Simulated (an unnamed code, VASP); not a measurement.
**One calculation of BaCd3Se4, two programs**

```
CELL_PARAMETERS angstrom
3.42747 1.97885 6.19634
-3.42747 1.97885 6.19634
0.00000 -3.95770 6.19634
ATOMIC_POSITIONS crystal
Ba 0.50000 0.50000 0.50000
Cd 0.00000 0.00000 0.50000
Cd 0.50000 0.00000 0.00000
Cd 0.00000 0.50000 0.00000
Se 0.50000 0.50000 0.00000
Se 0.00000 0.50000 0.50000
Se 0.50000 0.00000 0.50000
Se 0.00000 0.00000 0.00000
```

Alike in both runs: task relaxation of cell and atoms; functional PBE; k mesh 2 × 2 × 2; occupations gaussian, width 0.15 eV; no spin polarisation.

```csv
,VASP,unnamed code
version,VASP 6.6.1,unnamed code
potentials or method,"VASP PAW PBE potentials, release 64 (Ba_sv, Cd, Se)","scalar-relativistic, plane waves, PAW"
plane-wave cutoff (eV),600,420
valence electrons in the cell,70,134
```

|  | VASP | unnamed code | unnamed code less VASP |
| --- | --- | --- | --- |
| gap on the k mesh at the Fermi level, each at its own relaxed structure (eV) | none | none | - |
| relaxed volume (Å³/atom) | 25.48 | 25.62 | +0.140 |
| relaxed length of the cell vector where the two differ most in proportion (Å) | 6.862 | 6.884 | +0.0222 |

A gap of «none» marks a metal or a gap that the smearing closes. VASP's potentials hold 70 valence electrons a cell and the unnamed code's 134, so a difference there can come from the potentials and not from the codes.

The k mesh is coarse, so the values compare programs but aren't converged. Neither program's run includes spin-orbit coupling. Noted on VASP's run: the volume moved by over 15 %.

Run times:

- unnamed code: 12 s of wall time on 1 thread of an AMD EPYC 9R45 (Zen 5), started by `dft run input.yaml --threads 1 --pin off --max-ram 2560MiB --backend cpu --events-out ev --progress --plain --runs-dir out`.

Each run was timed once on a host shared with other jobs, which can slow it. The unnamed code's time covers its whole relaxation, of 5 steps. The unnamed code was a development build. These times show the scale of the cost.
